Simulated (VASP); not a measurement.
# BaTiO3 (P4mm) in VASP: a series of runs

The runs below take BaTiO3 through single point, with PBE+U.

All numbers are computed with VASP 6.6.1; they aren't measurements. Logs are shortened: lines on timing, memory, paths and dates and some standing lists are left out, and cuts for length are marked.

### 1 The cell of the first run

Symmetry: P4mm, No. 99, tetragonal system. Conventional cell: a = 4.000 Å, b = 4.000 Å, c = 4.018 Å, α = 90.00°, β = 90.00°, γ = 90.00°. Ba (site symmetry 4mm) has 12 O at 2.79 to 2.88 Å and 8 Ti at 3.45 to 3.49 Å within 3.7 Å. Ti (site symmetry 4mm) has 6 O at 1.89 to 2.13 Å within 2.5 Å. O (site symmetry 4mm) has 2 Ti at 1.89 to 2.13 Å within 2.5 Å. Within 2.9 Å of O (site symmetry 2mm) lie 2 Ti at 2.00 Å and 4 Ba at 2.79 to 2.88 Å and 8 O at 2.83 to 2.84 Å.

### 2 Single point, PBE+U

File INCAR:

```
SYSTEM = BaTiO3
ALGO = Normal ; EDIFF = 1E-6
ENCUT = 600 ; GGA = PE
GGA_COMPAT = .FALSE. ; ISIF = 2
ISMEAR = 0 ; LASPH = .TRUE.
LCHARG = .FALSE. ; LDAU = .TRUE.
LDAUJ = 0 0 0 ; LDAUL = -1 2 -1
LDAUPRINT = 1 ; LDAUTYPE = 2
LDAUU = 0 4.5 0 ; LMAXMIX = 4
LREAL = .FALSE. ; LWAVE = .FALSE.
NBANDS = 28 ; NELM = 200
PREC = Accurate ; SIGMA = 0.01
```

File KPOINTS:

```
k-points
0
G
  4 4 4
  0 0 0
```

File POSCAR:

```
BaTiO3
1.0
    3.9998000000      0.0000000000      0.0000000000
    0.0000000000      3.9998000000      0.0000000000
    0.0000000000      0.0000000000      4.0180000000
Ba Ti O
1 1 3
Direct
    0.0000000000      0.0000000000      0.0000000000
    0.5000000000      0.5000000000      0.4900000000
    0.5000000000      0.5000000000      0.0190000000
    0.5000000000      0.0000000000      0.5170000000
    0.0000000000      0.5000000000      0.5170000000
```

Potentials or basis: VASP PAW PBE potentials, release 64 (Ba_sv, Ti_sv, O).

Launch:

```
$ cat potpaw_PBE.64/Ba_sv/POTCAR potpaw_PBE.64/Ti_sv/POTCAR potpaw_PBE.64/O/POTCAR > POTCAR
$ mpirun -np 1 vasp_std > vasp.out
```

OUTCAR:

```text
SYSTEM = BaTiO3
   EDIFF = 1E-6
   ENCUT = 600
   GGA = PE
   ISIF = 2
   ISMEAR = 0
   LASPH = .TRUE.
   LREAL = .FALSE.
   NELM = 200
   PREC = Accurate

 ion  position               nearest neighbor table
   1  0.000  0.000  0.000-   4 2.79   5 2.79   5 2.79   4 2.79   3 2.83   3 2.83   3 2.83   3 2.83
                             4 2.88   5 2.88   5 2.88   4 2.88   2 3.45   2 3.45   2 3.45   2 3.45
   2  0.500  0.500  0.490-   3 1.89   4 2.00   5 2.00   4 2.00   5 2.00   3 2.13   1 3.45   1 3.45
                             1 3.45   1 3.45   1 3.49   1 3.49   1 3.49   1 3.49
   3  0.500  0.500  0.019-   2 1.89   2 2.13   1 2.83   1 2.83   1 2.83   1 2.83
   4  0.500  0.000  0.517-   2 2.00   2 2.00   1 2.79   1 2.79   1 2.88   1 2.88
   5  0.000  0.500  0.517-   2 2.00   2 2.00   1 2.79   1 2.79   1 2.88   1 2.88

  LATTYP: Found a simple tetragonal cell.
 ALAT       =     3.9998000000
 C/A-ratio  =     1.0045502275

  Lattice vectors:

 A1 = (   3.9998000000,   0.0000000000,   0.0000000000)
 A2 = (   0.0000000000,   3.9998000000,   0.0000000000)
 A3 = (   0.0000000000,   0.0000000000,   4.0180000000)

Analysis of symmetry for initial positions (statically):
=====================================================================
 Subroutine PRICEL returns:
 Original cell was already a primitive cell.

 Routine SETGRP: Setting up the symmetry group for a
 simple tetragonal supercell.

 Subroutine GETGRP returns: Found  8 space group operations
 (whereof  8 operations were pure point group operations)
 out of a pool of 16 trial point group operations.

The static configuration has the point symmetry C_4v.

Analysis of symmetry for dynamics (positions and initial velocities):
=====================================================================
 Subroutine PRICEL returns:
 Original cell was already a primitive cell.

 Routine SETGRP: Setting up the symmetry group for a
 simple tetragonal supercell.

 Subroutine GETGRP returns: Found  8 space group operations
 (whereof  8 operations were pure point group operations)
 out of a pool of 16 trial point group operations.

The dynamic configuration has the point symmetry C_4v.

 Subroutine INISYM returns: Found  8 space group operations
 (whereof  8 operations are pure point group operations),
 and found     1 'primitive' translations

----------------------------------------------------------------------------------------

                                     Primitive cell

  volume of cell :      64.2816

  direct lattice vectors                    reciprocal lattice vectors
     3.999800000  0.000000000  0.000000000     0.250012501  0.000000000  0.000000000
     0.000000000  3.999800000  0.000000000     0.000000000  0.250012501  0.000000000
     0.000000000  0.000000000  4.018000000     0.000000000  0.000000000  0.248880040

  length of vectors
     3.999800000  3.999800000  4.018000000     0.250012501  0.250012501  0.248880040

  position of ions in fractional coordinates (direct lattice)
     0.000000000  0.000000000  0.000000000
     0.500000000  0.500000000  0.490000000
     0.500000000  0.500000000  0.019000000
     0.500000000  0.000000000  0.517000000
     0.000000000  0.500000000  0.517000000

  ion indices of the primitive-cell ions
   primitive index   ion index
                 1           1
                 2           2
                 3           3
                 4           4
                 5           5

----------------------------------------------------------------------------------------

 KPOINTS: k-points

Automatic generation of k-mesh.
 Grid dimensions read from file:
 generate k-points for:    4    4    4

 Generating k-lattice:

  Cartesian coordinates                     Fractional coordinates (reciprocal lattice)
     0.062503125  0.000000000  0.000000000     0.250000000  0.000000000  0.000000000
     0.000000000  0.062503125  0.000000000     0.000000000  0.250000000  0.000000000
     0.000000000  0.000000000  0.062220010     0.000000000  0.000000000  0.250000000

  Length of vectors
     0.062503125  0.062503125  0.062220010

  Shift w.r.t. Gamma in fractional coordinates (k-lattice)
     0.000000000  0.000000000  0.000000000

 Subroutine IBZKPT returns following result:
 ===========================================

 Found     18 irreducible k-points:

 Following reciprocal coordinates:
            Coordinates               Weight
  0.000000  0.000000  0.000000      1.000000
  0.250000  0.000000  0.000000      4.000000
  0.500000  0.000000  0.000000      2.000000
  0.250000  0.250000  0.000000      4.000000
  0.500000  0.250000  0.000000      4.000000
  0.500000  0.500000  0.000000      1.000000
[... 10 lines left out ...]
  0.500000  0.250000  0.500000      4.000000
  0.500000  0.500000  0.500000      1.000000
   k-points           NKPTS =     18   k-points in BZ     NKDIM =     18   number of bands    NBANDS=     28
   number of dos      NEDOS =    301   number of ions     NIONS =      5
   total plane-waves  NPLWV =  32768
   dimension x,y,z NGX =    32 NGY =   32 NGZ =   32
   dimension x,y,z NGXF=    64 NGYF=   64 NGZF=   64
   ions per type =               1   1   3
   NGX,Y,Z   is equivalent  to a cutoff of  13.30, 13.30, 13.24 a.u.
   NGXF,Y,Z  is equivalent  to a cutoff of  26.60, 26.60, 26.48 a.u.
 SYSTEM =  BaTiO3
   PREC   = accura    normal or accurate (medium, high low for compatibility)
   ISTART =      0    job   : 0-new  1-cont  2-samecut
   ICHARG =      2    charge: 1-file 2-atom 10-const
   ISPIN  =      1    spin polarized calculation?
   LNONCOLLINEAR =      F non collinear calculations
   LSORBIT =      F    spin-orbit coupling
   LASPH  =      T    aspherical Exc in radial PAW
   ENCUT  =  600.0 eV  44.10 Ry    6.64 a.u.   7.99  7.99  8.02*2*pi/ulx,y,z
   NELM   =    200;   NELMIN=  2; NELMDL= -5     # of ELM steps
   EDIFF  = 0.1E-05   stopping-criterion for ELM
   LREAL  =      F    real-space projection
   EDIFFG = 0.1E-04   stopping-criterion for IOM
   NSW    =      0    number of steps for IOM
   IBRION =     -1    ionic relax: 0-MD 1-quasi-New 2-CG
   NFREE  =      0    steps in history (QN), initial steepest desc. (CG)
   ISIF   =      2    stress and relaxation
   ISYM   =      2    0-nonsym 1-usesym 2-fastsym
   POTIM  = 0.5000    time-step for ionic-motion
   TEBEG  =    0.0;   TEEND  =   0.0 temperature during run
   PSTRESS=    0.0 pullay stress
   NELECT =      40.0000    total number of electrons
   NUPDOWN=      -1.0000    fix difference up-down
   EMIN   =  10.00;   EMAX   =-10.00  energy-range for DOS
   EFERMI =   0.00;   METHOD = LEGACY
   ISMEAR =     0;   SIGMA  =   0.01  broadening in eV -4-tet -1-fermi 0-gaus
   EFERMI_NEDOS =   21; number of points for ismear=-14 and -15
   IALGO  =     38    algorithm
   IMIX   =      4    mixing-type and parameters
     AMIX     =   0.40;   BMIX     =  1.00
     AMIX_MAG =   1.60;   BMIX_MAG =  1.00
  volume/ion in A,a.u.               =      12.86        86.76
  Fermi-wavevector in a.u.,A,eV,Ry     =   1.397653  2.641181 26.578078  1.953434
  Thomas-Fermi vector in A             =   2.520888
   LORBIT       =      0    0 simple, 1 ext, 2 COOP (PROOUT), +10 PAW based schemes
 LDA+U is selected, type is set to LDAUTYPE =  2
   angular momentum for each species LDAUL =    -1    2   -1
   U (eV)           for each species LDAUU =   0.0  4.5  0.0
   J (eV)           for each species LDAUJ =   0.0  0.0  0.0
   GGA     = PE    functional components
   LHFCALC =     F    Hartree Fock is set to
   AEXX    =    0.0000 exact exchange contribution
   IVDW    =     0    specifies the selected vdW correction
   LEPSILON=     F    determine dielectric tensor
   LRPA    =     F    only Hartree local field effects (RPA)
 non-spin polarized calculation
 Gauss-broadening in eV      SIGMA  =   0.01
  energy-cutoff  :      600.00
  volume of cell :       64.28
 maximum number of plane-waves:      2176
 NGX is ok and might be reduce to    32

atom =   2  type =  2  l = 2

 onsite density matrix

spin component  1

  0.0999  0.0000 -0.0000  0.0000 -0.0000
  0.0000  0.1066  0.0000  0.0000 -0.0000
 -0.0000  0.0000  0.2413  0.0000 -0.0000
  0.0000  0.0000  0.0000  0.1066  0.0000
 -0.0000 -0.0000 -0.0000  0.0000  0.2328

spin component  2

  0.0999  0.0000 -0.0000  0.0000 -0.0000
  0.0000  0.1066  0.0000  0.0000 -0.0000
 -0.0000  0.0000  0.2413  0.0000 -0.0000
  0.0000  0.0000  0.0000  0.1066  0.0000
 -0.0000 -0.0000 -0.0000  0.0000  0.2328

 occupancies and eigenvectors

  o =  0.0999  v =  1.0000  0.0000  0.0000  0.0000  0.0000  0.0000  0.0000  0.0000  0.0000  0.0000      0.0000  0.0000  0.0000  0.0000  0.0000  0.0000  0.0000  0.0000  0.0000  0.0000
  o =  0.0999  v =  0.0000  0.0000  0.0000  0.0000  0.0000  1.0000  0.0000  0.0000  0.0000  0.0000      0.0000  0.0000  0.0000  0.0000  0.0000  0.0000  0.0000  0.0000  0.0000  0.0000
  o =  0.1066  v =  0.0000 -0.4290  0.0000  0.9033  0.0000  0.0000  0.0000  0.0000  0.0000  0.0000      0.0000  0.0000  0.0000  0.0000  0.0000  0.0000  0.0000  0.0000  0.0000  0.0000
  o =  0.1066  v =  0.0000  0.0000  0.0000  0.0000  0.0000  0.0000 -0.4290  0.0000  0.9033  0.0000      0.0000  0.0000  0.0000  0.0000  0.0000  0.0000  0.0000  0.0000  0.0000  0.0000
  o =  0.1066  v =  0.0000 -0.9033 -0.0000 -0.4290 -0.0000  0.0000  0.0000  0.0000  0.0000  0.0000      0.0000  0.0000  0.0000  0.0000  0.0000  0.0000  0.0000  0.0000  0.0000  0.0000
  o =  0.1066  v =  0.0000  0.0000  0.0000  0.0000  0.0000  0.0000 -0.9033 -0.0000 -0.4290 -0.0000      0.0000  0.0000  0.0000  0.0000  0.0000  0.0000  0.0000  0.0000  0.0000  0.0000
  o =  0.2328  v =  0.0000  0.0000 -0.0000  0.0000 -1.0000  0.0000  0.0000  0.0000  0.0000  0.0000      0.0000  0.0000  0.0000  0.0000  0.0000  0.0000  0.0000  0.0000  0.0000  0.0000
  o =  0.2328  v =  0.0000  0.0000  0.0000  0.0000  0.0000  0.0000  0.0000 -0.0000  0.0000 -1.0000      0.0000  0.0000  0.0000  0.0000  0.0000  0.0000  0.0000  0.0000  0.0000  0.0000
  o =  0.2413  v =  0.0000  0.0000 -1.0000  0.0000  0.0000  0.0000  0.0000  0.0000  0.0000  0.0000      0.0000  0.0000  0.0000  0.0000  0.0000  0.0000  0.0000  0.0000  0.0000  0.0000
  o =  0.2413  v =  0.0000  0.0000  0.0000  0.0000  0.0000  0.0000  0.0000 -1.0000  0.0000  0.0000      0.0000  0.0000  0.0000  0.0000  0.0000  0.0000  0.0000  0.0000  0.0000  0.0000

 number of electron      39.9999999 magnetization

 Free energy of the ion-electron system (eV)
  ---------------------------------------------------
  ext. energy  EPLUGINS =         0.00000000
  ---------------------------------------------------
  free energy    TOTEN  =       -36.95025424 eV

  energy without entropy =      -36.95025424  energy(sigma->0) =      -36.95025424

 E-fermi :   4.0890     XC(G=0): -11.2505

 val. band max:        4.0028434982   @ k =   0.5000   0.5000   0.5000
 cond. band min:       6.3083923181   @ k =   0.0000   0.0000   0.0000
 fundamental gap:      2.3055488199
 Fermi energy:         4.0890086478

 k-point     1 :       0.0000    0.0000    0.0000
  band No.  band energies     occupation
      1     -53.8419      2.00000
      2     -30.0228      2.00000
      3     -29.9975      2.00000
      4     -29.9975      2.00000
      5     -20.8635      2.00000
      6     -12.9866      2.00000
[... 20 lines left out ...]
     27       9.0180      0.00000
     28      11.2102      0.00000

 k-point     2 :       0.2500    0.0000    0.0000
  band No.  band energies     occupation
      1     -53.8415      2.00000
      2     -30.0220      2.00000
      3     -30.0195      2.00000
      4     -29.9966      2.00000
      5     -20.8043      2.00000
      6     -13.0575      2.00000
[... 20 lines left out ...]
     27      10.0960      0.00000
     28      12.3188      0.00000

 k-point     3 :       0.5000    0.0000    0.0000
  band No.  band energies     occupation
      1     -53.8410      2.00000
      2     -30.0415      2.00000
      3     -30.0210      2.00000
      4     -29.9957      2.00000
      5     -20.7434      2.00000
      6     -13.2052      2.00000
[... 430 lines left out ...]
      3     -30.0378      2.00000
      4     -30.0155      2.00000
      5     -20.6346      2.00000
      6     -12.3269      2.00000
[... 20 lines left out ...]
     27      11.9743      0.00000
     28      12.1557      0.00000

 k-point    18 :       0.5000    0.5000    0.5000
  band No.  band energies     occupation
      1     -53.8393      2.00000
      2     -30.0601      2.00000
      3     -30.0368      2.00000
      4     -30.0368      2.00000
      5     -20.6006      2.00000
      6     -12.1402      2.00000
[... 20 lines left out ...]
     27      11.5940      0.00000
     28      11.7495      0.00000

------------------------ aborting loop because EDIFF is reached ----------------------------------------

  FORCE on cell =-STRESS in cart. coord.  units (eV):
  Direction    XX          YY          ZZ          XY          YZ          ZX
  --------------------------------------------------------------------------------------
  -------------------------------------------------------------------------------------
  Total        2.9302112      2.9302112      3.4678558      0.0000000      0.0000000      0.0000000
  in kB       73.0336519     73.0336519     86.4341019      0.0000000      0.0000000      0.0000000
  external PRESSURE =      77.5004686 kB  Pullay stress =       0.0000000 kB

 VOLUME and BASIS-vectors are now :
 -----------------------------------------------------------------------------
  energy-cutoff  :      600.00
  volume of cell :       64.28
      direct lattice vectors                 reciprocal lattice vectors
     3.999800000  0.000000000  0.000000000     0.250012501  0.000000000  0.000000000
     0.000000000  3.999800000  0.000000000     0.000000000  0.250012501  0.000000000
     0.000000000  0.000000000  4.018000000     0.000000000  0.000000000  0.248880040

 POSITION                                       TOTAL-FORCE (eV/Angst)
 -----------------------------------------------------------------------------------
      0.00000      0.00000      0.00000         0.000000     -0.000000      0.064304
      1.99990      1.99990      1.96882         0.000000      0.000000      0.483963
      1.99990      1.99990      0.07634         0.000000     -0.000000     -0.318516
      1.99990      0.00000      2.07731         0.000000      0.000000     -0.114875
      0.00000      1.99990      2.07731         0.000000     -0.000000     -0.114875
 -----------------------------------------------------------------------------------
    total drift:                                0.000000     -0.000000     -0.000770

  FREE ENERGIE OF THE ION-ELECTRON SYSTEM (eV)
  ---------------------------------------------------
  free  energy   TOTEN  =       -36.9502542380 eV

  energy  without entropy=      -36.9502542380  energy(sigma->0) =      -36.95025424
```

Run time: 55 s. Hardware: 1 thread of Intel Xeon (Emerald Rapids), shared host; peak memory 0.2 GiB.

Results:

| Property | Result |
| --- | --- |
| Free energy | -36.9503 eV |
| Pressure | 7.8 GPa |
| Largest force | 0.484 eV/Å |
| Band gap on the k mesh | 2.31 eV (least direct gap 2.62 eV) |

Forces on the atoms (eV/Å):
```
Ba   0.000  0.000  0.064
Ti   0.000  0.000  0.484
O    0.000  0.000 -0.319
O    0.000  0.000 -0.115
O    0.000  0.000 -0.115
```

Stress tensor (GPa, compression positive):
```
7.30 0.00 0.00
0.00 7.30 0.00
0.00 0.00 8.64
```

Eigenvalues of the final occupation matrices:
| site | spin | trace | eigenvalues |
| --- | --- | --- | --- |
| site 2 d | 1 | 0.79 | 0.10 0.11 0.11 0.23 0.24 |
| site 2 d | 2 | 0.79 | 0.10 0.11 0.11 0.23 0.24 |

Caveat: the cell stands under pressure; spin-orbit coupling is left out, which moves the levels of the heavy elements.

(Part 1 of 2 ends here.)
